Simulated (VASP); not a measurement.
Input of a VASP 6.6.1 run:

Contents of POSCAR:

```
CoSi2
1.0
    0.0000000000      2.6780000000      2.6780000000
    2.6780000000      0.0000000000      2.6780000000
    2.6780000000      2.6780000000      0.0000000000
Co Si
1 2
Direct
    0.0000000000      0.0000000000      0.0000000000
    0.2500000000      0.2500000000      0.2500000000
    0.7500000000      0.7500000000      0.7500000000
```

The input INCAR.step1:

```
SYSTEM = CoSi2
PREC = Accurate ; ENCUT = 660
ISMEAR = 1 ; SIGMA = 0.1
LREAL = .FALSE. ; LASPH = .TRUE.
NELM = 200 ; ISPIN = 2
MAGMOM = 1.8 0 0 ; LMAXMIX = 4
NBANDS = 20 ; GGA = PE
ALGO = Normal ; EDIFF = 1E-5
LWAVE = .TRUE. ; LCHARG = .FALSE.
GGA_COMPAT = .FALSE.
```

The input INCAR.step2:

```
SYSTEM = CoSi2
PREC = Accurate ; ENCUT = 660
EDIFF = 1E-6 ; ISMEAR = 1
SIGMA = 0.1 ; LREAL = .FALSE.
LASPH = .TRUE. ; NELM = 200
ALGO = Normal ; ISIF = 2
LWAVE = .FALSE. ; LCHARG = .FALSE.
ISPIN = 2 ; MAGMOM = 1.8 0 0
LORBIT = 11 ; LMAXMIX = 4
METAGGA = R2SCAN ; LMIXTAU = .TRUE.
NBANDS = 20 ; ISTART = 1
GGA_COMPAT = .FALSE.
```

KPOINTS

```
regular mesh
0
G
  3 3 3
  0 0 0
```

Potentials or basis: VASP PAW PBE potentials, release 64 (Co, Si).

Command:

```console
$ cat potpaw_PBE.64/Co/POTCAR potpaw_PBE.64/Si/POTCAR > POTCAR
$ cp INCAR.step1 INCAR
$ mpirun -np 1 vasp_std > vasp.out
$ cp INCAR.step2 INCAR
$ mpirun -np 1 vasp_std > vasp.out
```

Q: Estimate the site moments.

A: Co +0.15; Si +0.05 μB.

Q: Predict the net moment.

A: 0.42 μB per cell.

Caveat: the k points lie up to 0.68 Å⁻¹ apart.

The r2SCAN single point behind this (3 atoms in its input) took 45 s of wall time on one MPI rank of Intel Xeon 8481C. The host was shared, so the time is rough.
